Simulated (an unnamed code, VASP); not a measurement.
**One calculation of ZrO2, two programs**

```
Zr O
1.0
     2.54458    2.54458    0.00000
    -2.54458    2.54458    0.00000
     0.00000    0.00000    5.08916
Zr O
2 4
Cartesian
  0.0000 0.0000 0.0000
  0.0000 2.5446 2.5446
  -1.2723 1.2723 3.8169
  1.2723 1.2723 3.8169
  1.2723 1.2723 1.2723
  -1.2723 1.2723 1.2723
```

Alike in both runs: task single point; functional r2SCAN; k mesh 6 × 6 × 6; occupations gaussian, width 0.02 eV; no spin polarisation.

```csv
,VASP,unnamed code
version,VASP 6.6.1,unnamed code
potentials or method,"VASP PAW PBE potentials, release 64 (Zr_sv, O)","scalar-relativistic, plane waves, PAW"
plane-wave cutoff (eV),660,500
valence electrons in the cell,48,48
```

```tsv
	VASP	unnamed code	unnamed code less VASP
gap on the k mesh at the Fermi level (eV)	3.87	3.89	+0.012
least direct gap on the mesh (eV)	3.87	3.89	+0.012
pressure (GPa)	0.1	0.0	-0.07
```

VASP's potentials were made for PBE, not for r2SCAN.

Cost of the runs:

- unnamed code: 18 s of wall time on 1 thread of an Intel Xeon at 2.5 GHz (Skylake/Cascade Lake), started by `dft run input.yaml --threads 1 --pin off --max-ram 2560MiB --backend cpu --events-out ev --progress --plain --runs-dir out`.

Each run was timed once on a shared host, so it is rough. A time includes anything else that the run computed. The unnamed code was a development build. These times show the scale of the cost.
